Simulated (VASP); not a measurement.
Input of a VASP 6.6.1 run:

File INCAR:

```
PREC = Accurate
ENCUT = 500
EDIFF = 1E-6
ISMEAR = 0
SIGMA = 0.15
LREAL = False
LASPH = True
NELM = 120
ALGO = Normal
ISIF = 2
LWAVE = False
LCHARG = False
GGA = PE
NBANDS = 37
GGA_COMPAT = False
```

Contents of KPOINTS:

```
regular mesh
0
Gamma
  2 2 2
```

POSCAR

```
SbAu3S3
1.0
    4.7777749703      0.0000000000      0.0000000000
    0.0000000000      4.7777749703      0.0000000000
    0.0000000000      0.0000000000      7.6133809999
Sb S Au
1 3 3
Direct
    0.0000000000      0.0000000000      0.5000000000
    0.5000000000      0.5000000000      0.0000000000
    0.0000000000      0.0000000000      0.8443235835
    0.0000000000      0.0000000000      0.1556764165
    0.0000000000      0.5000000000      0.0000000000
    0.5000000000      0.0000000000      0.0000000000
    0.5000000000      0.5000000000      0.5000000000
```

Potentials or basis: VASP PAW PBE potentials, release 64 (Sb, S, Au).

Run with:

```bash
$ cat potpaw_PBE.64/Sb/POTCAR potpaw_PBE.64/S/POTCAR potpaw_PBE.64/Au/POTCAR > POTCAR
$ mpirun -np 1 vasp_std > vasp.out
```

(1) What does it give for the pressure?

(2) What does it give for the band gap on the k mesh?

(3) Predict the largest force.

## Answers

(1) -0.2 GPa.

(2) zero (bands 28 and 29 overlap by 0.60 eV).

(3) 0.012 eV/Å.

Caveat: the k points lie up to 0.66 Å⁻¹ apart, too coarse for converged energies and pressures of a metal; spin-orbit coupling is left out, which moves the levels of the heavy elements.

Run time: the PBE single point behind this (7 atoms in its input) took 62 s of wall time on one MPI rank of Intel Xeon 8481C. The host was shared with other jobs, which can slow a run.
